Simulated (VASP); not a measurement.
# CdO (Fm-3m) in VASP: a series of runs

The runs below take CdO through elastic constants, with PBEsol.

All numbers are computed with VASP 6.6.1; they aren't measurements. Logs are shortened: lines on timing, memory, paths and dates and some standing lists are left out, and cuts for length are marked.

## Step 1: The cell of the first run

It takes space group Fm-3m (No. 225, cubic). The conventional cell has a = 4.598 Å, b = 4.598 Å, c = 4.598 Å, α = 90.00°, β = 90.00°, γ = 90.00°. Cd (site symmetry m-3m) has 6 O at 2.30 Å within 3.0 Å. Within 3.0 Å of O (site symmetry m-3m) lie 6 Cd at 2.30 Å.

## Step 2: Elastic constants, PBEsol

Input file INCAR:

```
  PREC = Accurate
  ENCUT = 600
  EDIFF = 1E-8
  ISMEAR = -1
  SIGMA = 0.05
  LREAL = False
  LASPH = True
  NELM = 120
  ALGO = Normal
  ISIF = 3
  LWAVE = False
  LCHARG = False
  GGA = PS
  IBRION = 6
  NFREE = 2
  POTIM = 0.015
  NSW = 1
  GGA_COMPAT = False
```

Input file KPOINTS:

```
Automatic mesh
0
Gamma
  18 18 18
```

Input file POSCAR:

```
CdO
1.0
    0.0000000000      2.2989989951      2.2989989951
    2.2989989951      0.0000000000      2.2989989951
    2.2989989951      2.2989989951      0.0000000000
Cd O
1 1
Direct
    0.0000000000      0.0000000000      0.0000000000
    0.5000000000      0.5000000000      0.5000000000
```

Potentials or basis: VASP PAW PBE potentials, release 64 (Cd, O).

The run is started by

```
cat potpaw_PBE.64/Cd/POTCAR potpaw_PBE.64/O/POTCAR > POTCAR
mpirun -np 1 vasp_std > vasp.out
```

OUTCAR:

```text
PREC = Accurate
   ENCUT = 600
   EDIFF = 1E-8
   ISMEAR = -1
   LREAL = False
   LASPH = True
   NELM = 120
   ISIF = 3
   GGA = PS
   IBRION = 6
   NFREE = 2
   POTIM = 0.015
   NSW = 1

 ion  position               nearest neighbor table
   1  0.000  0.000  0.000-   2 2.30   2 2.30   2 2.30   2 2.30   2 2.30   2 2.30
   2  0.500  0.500  0.500-   1 2.30   1 2.30   1 2.30   1 2.30   1 2.30   1 2.30

  LATTYP: Found a face centered cubic cell.
 ALAT       =     4.5979979902

  Lattice vectors:

 A1 = (   0.0000000000,   2.2989989951,   2.2989989951)
 A2 = (   2.2989989951,   0.0000000000,   2.2989989951)
 A3 = (   2.2989989951,   2.2989989951,   0.0000000000)

Analysis of symmetry for initial positions (statically):
=====================================================================
 Subroutine PRICEL returns:
 Original cell was already a primitive cell.

 Routine SETGRP: Setting up the symmetry group for a
 face centered cubic supercell.

 Subroutine GETGRP returns: Found 48 space group operations
 (whereof 48 operations were pure point group operations)
 out of a pool of 48 trial point group operations.

The static configuration has the point symmetry O_h .

Analysis of symmetry for dynamics (positions and initial velocities):
=====================================================================
 Subroutine PRICEL returns:
 Original cell was already a primitive cell.

 Routine SETGRP: Setting up the symmetry group for a
 face centered cubic supercell.

 Subroutine GETGRP returns: Found 48 space group operations
 (whereof 48 operations were pure point group operations)
 out of a pool of 48 trial point group operations.

The dynamic configuration has the point symmetry O_h .

 Subroutine INISYM returns: Found 48 space group operations
 (whereof 48 operations are pure point group operations),
 and found     1 'primitive' translations

----------------------------------------------------------------------------------------

                                     Primitive cell

  volume of cell :      24.3022

  direct lattice vectors                    reciprocal lattice vectors
     0.000000000  2.298998995  2.298998995    -0.217485958  0.217485958  0.217485958
     2.298998995  0.000000000  2.298998995     0.217485958 -0.217485958  0.217485958
     2.298998995  2.298998995  0.000000000     0.217485958  0.217485958 -0.217485958

  length of vectors
     3.251275559  3.251275559  3.251275559     0.376696730  0.376696730  0.376696730

  position of ions in fractional coordinates (direct lattice)
     0.000000000  0.000000000  0.000000000
     0.500000000  0.500000000  0.500000000

  ion indices of the primitive-cell ions
   primitive index   ion index
                 1           1
                 2           2

----------------------------------------------------------------------------------------

 KPOINTS: Automatic mesh

Automatic generation of k-mesh.
 Grid dimensions read from file:
 generate k-points for:   18   18   18

 Generating k-lattice:

  Cartesian coordinates                     Fractional coordinates (reciprocal lattice)
    -0.012082553  0.012082553  0.012082553     0.055555556  0.000000000  0.000000000
     0.012082553 -0.012082553  0.012082553     0.000000000  0.055555556  0.000000000
     0.012082553  0.012082553 -0.012082553     0.000000000  0.000000000  0.055555556

  Length of vectors
     0.020927596  0.020927596  0.020927596

  Shift w.r.t. Gamma in fractional coordinates (k-lattice)
     0.000000000  0.000000000  0.000000000

 Subroutine IBZKPT returns following result:
 ===========================================

 Found    195 irreducible k-points:

 Following reciprocal coordinates:
            Coordinates               Weight
  0.000000  0.000000  0.000000      1.000000
  0.055556  0.000000  0.000000      8.000000
  0.111111  0.000000  0.000000      8.000000
  0.166667  0.000000  0.000000      8.000000
  0.222222  0.000000  0.000000      8.000000
  0.277778  0.000000  0.000000      8.000000
[... 16 lines left out ...]
 -0.277778  0.055556  0.000000     24.000000
 -0.222222  0.055556  0.000000     24.000000
 [... further k-points ...]
   k-points           NKPTS =    195   k-points in BZ     NKDIM =    195   number of bands    NBANDS=     13
[... 36 lines left out ...]
     AMIX     =   0.40;   BMIX     =  1.00
     AMIX_MAG =   1.60;   BMIX_MAG =  1.00
  volume/ion in A,a.u.               =      12.15        82.00
  Fermi-wavevector in a.u.,A,eV,Ry     =   1.481211  2.799083 29.850986  2.193986
  Thomas-Fermi vector in A             =   2.595149
   LORBIT       =      0    0 simple, 1 ext, 2 COOP (PROOUT), +10 PAW based schemes
   GGA     = PS    functional components
   LHFCALC =     F    Hartree Fock is set to
   AEXX    =    0.0000 exact exchange contribution
   IVDW    =     0    specifies the selected vdW correction
   LEPSILON=     F    determine dielectric tensor
   LRPA    =     F    only Hartree local field effects (RPA)
 finite differences with symmetry
 non-spin polarized calculation
  energy-cutoff  :      600.00
  volume of cell :       24.30
 maximum number of plane-waves:       869
 NGX is ok and might be reduce to    28

--------------------------------------- Ionic step        1  -------------------------------------------

 number of electron      18.0000002 magnetization

 Free energy of the ion-electron system (eV)
  ---------------------------------------------------
  ext. energy  EPLUGINS =         0.00000000
  ---------------------------------------------------
  free energy    TOTEN  =        -8.44207789 eV

  energy without entropy =       -8.44117335  energy(sigma->0) =       -8.44162562

------------------------ aborting loop because EDIFF is reached ----------------------------------------

  FORCE on cell =-STRESS in cart. coord.  units (eV):
  Direction    XX          YY          ZZ          XY          YZ          ZX
  --------------------------------------------------------------------------------------
  -------------------------------------------------------------------------------------
  Total        1.8067036      1.8067036      1.8067036      0.0000000      0.0000000     -0.0000000
  in kB      119.1108052    119.1108052    119.1108052      0.0000000      0.0000000     -0.0000000
  external PRESSURE =     119.1108052 kB  Pullay stress =       0.0000000 kB
[... 89 lines left out ...]
  FREE ENERGIE OF THE ION-ELECTRON SYSTEM (eV)
  ---------------------------------------------------
  free  energy   TOTEN  =        -8.4092784154 eV

  energy  without entropy=       -8.4084370657  energy(sigma->0) =       -8.40885774

[... ionic steps 4 to 14 ...]

--------------------------------------- Ionic step       15  -------------------------------------------

 number of electron      18.0000002 magnetization

------------------------ aborting loop because EDIFF is reached ----------------------------------------
[... 67 lines left out ...]
--------------------------------------- Ionic step       17  -------------------------------------------

 number of electron      18.0000000 magnetization

 Free energy of the ion-electron system (eV)
  ---------------------------------------------------
  ext. energy  EPLUGINS =         0.00000000
  ---------------------------------------------------
  free energy    TOTEN  =        -8.44148840 eV

  energy without entropy =       -8.44058468  energy(sigma->0) =       -8.44103654

 E-fermi :   2.6516     XC(G=0): -12.3369

 val. band max:        2.5547129514   @ k =   0.0556   0.0000   0.0000
 cond. band min:       2.6943136770   @ k =   0.0556   0.0556   0.0000
 fundamental gap:      0.1396007256
 Fermi energy:         2.6515880177

 k-point     1 :       0.0000    0.0000    0.0000
  band No.  band energies     occupation
      1     -15.3146      2.00000
      2      -4.2794      2.00000
      3      -4.2794      2.00000
      4      -4.2789      2.00000
      5      -3.9290      2.00000
      6      -3.9275      2.00000
      7       0.9062      2.00000
      8       0.9062      2.00000
      9       0.9070      2.00000
     10       2.1329      1.99994
     11      17.3750      0.00000
     12      19.8707      0.00000
     13      19.8707      0.00000
[... 354 lines left out ...]
  band No.  band energies     occupation
      1     -14.8783      2.00000
      2      -4.7133      2.00000
      3      -4.5978      2.00000
      4      -4.5133      2.00000
      5      -4.0011      2.00000
      6      -3.8519      2.00000
      7      -1.1088      2.00000
      8       1.3869      2.00000
      9       1.9212      2.00000
     10       5.2562      0.00000
     11      13.1350      0.00000
     12      16.1598      0.00000
     13      17.0953      0.00000

 [... further k-points ...]
[... 5 lines left out ...]
  --------------------------------------------------------------------------------------
  -------------------------------------------------------------------------------------
  Total        1.8161127      1.8059534      1.8059534      0.0000000      0.0000000      0.0000000
  in kB      119.7311173    119.0613466    119.0613466      0.0000000      0.0000000      0.0000000
  external PRESSURE =     119.2846035 kB  Pullay stress =       0.0000000 kB
[... 17 lines left out ...]
  FREE ENERGIE OF THE ION-ELECTRON SYSTEM (eV)
  ---------------------------------------------------
  free  energy   TOTEN  =        -8.4414884033 eV

  energy  without entropy=       -8.4405846795  energy(sigma->0) =       -8.44103654

 INTERNAL STRAIN TENSORS FROM STRAINED CELLS
 ============================================

 INTERNAL STRAIN TENSOR FOR ION    1 for displacements in x,y,z  (eV/Angst):
          X           Y           Z          XY          YZ          ZX
  --------------------------------------------------------------------------------
  x     0.00000     0.00000     0.00000     0.00000     0.00000    -0.00000
  y     0.00000     0.00000    -0.00000     0.00000     0.00000     0.00000
  z     0.00000    -0.00000     0.00000     0.00000     0.00000     0.00000

 INTERNAL STRAIN TENSORS FROM DISPLACED ATOMS
 ============================================

 INTERNAL STRAIN TENSOR FOR ION    1 for displacements in x,y,z  (eV/Angst):
          X           Y           Z          XY          YZ          ZX
  --------------------------------------------------------------------------------
  x     0.00000     0.00000     0.00000     0.00000     0.00000     0.00000
  y     0.00000     0.00000     0.00000     0.00000     0.00000     0.00000
  z     0.00000     0.00000     0.00000     0.00000     0.00000     0.00000

 INTERNAL STRAIN TENSOR FOR ION    2 for displacements in x,y,z  (eV/Angst):
          X           Y           Z          XY          YZ          ZX
  --------------------------------------------------------------------------------
  x     0.00000     0.00000     0.00000     0.00000     0.00000     0.00000
  y     0.00000     0.00000     0.00000     0.00000     0.00000     0.00000
  z     0.00000     0.00000     0.00000     0.00000     0.00000     0.00000

 Eigenvectors and eigenvalues of the dynamical matrix
 ----------------------------------------------------

   1 f  =    9.555899 THz    60.041481 2PiTHz  318.750464 cm-1    39.520003 meV
             X         Y         Z           dx          dy          dz
      0.000000  0.000000  0.000000     0.249482    0.249482   -0.000000
      2.298999  2.298999  2.298999    -0.661633   -0.661633   -0.000000
[... 21 lines left out ...]
   6 f/i=    0.001701 THz     0.010686 2PiTHz    0.056728 cm-1     0.007033 meV
             X         Y         Z           dx          dy          dz
      0.000000  0.000000  0.000000     0.216511   -0.899347    0.140767
      2.298999  2.298999  2.298999     0.081640   -0.339116    0.053079

--------------------------------------------------------------------------------------------------------

 ELASTIC MODULI CONTR FROM IONIC RELAXATION (kBar)
 Direction    XX          YY          ZZ          XY          YZ          ZX
 --------------------------------------------------------------------------------
 XX           0.0000      0.0000      0.0000      0.0000      0.0000      0.0000
 YY           0.0000      0.0000      0.0000      0.0000      0.0000      0.0000
 ZZ           0.0000      0.0000      0.0000      0.0000      0.0000      0.0000
 XY           0.0000      0.0000      0.0000      0.0000      0.0000      0.0000
 YZ           0.0000      0.0000      0.0000      0.0000      0.0000      0.0000
 ZX           0.0000      0.0000      0.0000      0.0000      0.0000      0.0000
 --------------------------------------------------------------------------------

 TOTAL ELASTIC MODULI (kBar)
 Direction    XX          YY          ZZ          XY          YZ          ZX
 --------------------------------------------------------------------------------
 XX        3048.4944   1309.1199   1309.1199     -0.0000     -0.0000      0.0000
 YY        1309.1199   3048.4944   1309.1199      0.0000     -0.0000      0.0000
 ZZ        1309.1199   1309.1199   3048.4944      0.0000      0.0000      0.0000
 XY          -0.0000      0.0000      0.0000    428.6051      0.0000     -0.0000
 YZ          -0.0000     -0.0000      0.0000      0.0000    428.6051      0.0000
 ZX           0.0000      0.0000      0.0000     -0.0000      0.0000    428.6051
 --------------------------------------------------------------------------------
```

Wall time 28 min (1 thread of Intel Xeon 6975P-C (Granite Rapids), shared host); peak memory 1.1 GiB.

Results:

* Elastic constants C11, C12, C44: 317, 143, 43 GPa
* Voigt bulk modulus: 201 GPa
* Highest phonon frequency at Γ, LO-TO splitting left out: 319 cm⁻¹

Phonon frequencies in cm⁻¹ (negative: imaginary):
| q point | frequencies |
| --- | --- |
| (0.000, 0.000, 0.000) | 0 0 0 319 319 319 |

Elastic tensor in Voigt notation (GPa, in the Cartesian axes of the cell as first typed):
```
317 143 143   0   0   0
143 317 143   0   0   0
143 143 317   0   0   0
  0   0   0  43   0   0
  0   0   0   0  43   0
  0   0   0   0   0  43
```

Clamped-ion elastic tensor (GPa):
```
317 143 143   0   0   0
143 317 143   0   0   0
143 143 317   0   0   0
  0   0   0  43   0   0
  0   0   0   0  43   0
  0   0   0   0   0  43
```

Note on the elastic constants: the cell is under a pressure of 11.9 GPa, the mean of the first three numbers on the first "in kB" line of OUTCAR. By convention, VASP's IBRION = 6 tables give the curvature of the energy in logarithmic strain, while the moduli and stability follow from the slopes of stress against strain. In a stressed cell the two differ by the pressure in the nine constants of the upper-left block (C11, C12, …, C33). So 11.9 GPa was added to those nine, and the others, such as C44, are unchanged. That makes C11 317 GPa in place of 305, and the Voigt bulk modulus 201 GPa in place of 189. The table in the OUTCAR excerpt is as VASP printed it.

Caveat: the cell is under stress, which shifts elastic constants; the PAW data sets were made with another functional, which shifts forces and pressure a little.

[end of part 1 of 2]
